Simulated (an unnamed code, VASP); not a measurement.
# Zr3CdC in VASP and in the unnamed code

```
Zr Cd C
1.0
     4.43061    0.00000    0.00000
     0.00000    4.43061    0.00000
     0.00000    0.00000    4.43061
Zr Cd C
3 1 1
Direct
  0.00000 0.50000 0.50000
  0.50000 0.00000 0.50000
  0.50000 0.50000 0.00000
  0.00000 0.00000 0.00000
  0.50000 0.50000 0.50000
```

Alike in both runs: task single point; functional PBE; k mesh 8 × 8 × 8; occupations gaussian, width 0.1 eV; no spin polarisation.

```csv
,VASP,unnamed code
version,VASP 6.6.1,unnamed code
potentials or method,"VASP PAW PBE potentials, release 64 (Zr_sv, Cd, C)","scalar-relativistic, plane waves, PAW"
plane-wave cutoff (eV),520,420
valence electrons in the cell,52,60
```

|  | VASP | unnamed code | unnamed code less VASP |
| --- | --- | --- | --- |
| gap on the k mesh at the Fermi level (eV) | none | none | - |
| pressure (GPa) | 15.2 | 14.9 | -0.22 |

A gap of «none» marks a metal or a gap that the smearing closes. VASP's potentials hold 52 valence electrons a cell and the unnamed code's 60, so a difference there can come from the potentials and not from the codes.

Time and hardware:

|  | VASP | unnamed code |
| --- | --- | --- |
| wall time | not given | 1.5 s |
| run on | 1 core | 1 thread |
| processor | Intel Xeon 6975P-C (Granite Rapids) | AMD EPYC 9R45 (Zen 5) |
| launch command | `mpirun -np 1 vasp_std > vasp.out` | `dft run input.yaml --threads 1 --pin off --max-ram 2048MiB --backend cpu --events-out ev --progress --plain --runs-dir out` |

Each run was timed once on a host shared with other jobs, which can slow it. A run may also have computed things that aren't shown. The unnamed code was a development build.
